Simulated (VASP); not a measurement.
## TiC (rocksalt type): single point with PBEsol

Crystal: TiC (rocksalt type).

```
CELL_PARAMETERS angstrom
0.00000 1.92406 1.92406
1.92406 0.00000 1.92406
1.92406 1.92406 0.00000
ATOMIC_POSITIONS crystal
Ti 0.00000 0.00000 0.00000
C 0.50000 0.50000 0.50000
```

```
Program                : VASP 6.6.1
Task                   : single point
Functional             : PBEsol
Potentials or basis    : VASP PAW PBE potentials, release 64 (Ti_sv, C)
Cutoff                 : 600 eV
k mesh                 : 17 × 17 × 17
Occupations            : fermi-dirac, width 0.08 eV
Spin                   : no spin polarisation
Dipole correction      : no
Further INCAR settings : ALGO = Normal; EDIFF = 1e-06; NBANDS = 15
```

| Property | Result |
| --- | --- |
| Pressure | 165.8 GPa |
| Band gap on the k mesh | zero (bands 8 and 9 overlap by 1.10 eV) |

Levels at points of the mesh, in eV from the Fermi level:
```
           k point  band 6  band 7  band 8  band 9  band 10  band 11
(0.00, 0.00, 0.00)    0.59    0.59    0.59    2.16     2.16     2.16
```

It took 20 s on 1 thread of Intel Xeon 8481C (shared host), peak memory 0.18 GiB.

Caveat: the cell stands under pressure; the PAW data sets were made with another functional, which shifts forces and pressure a little.
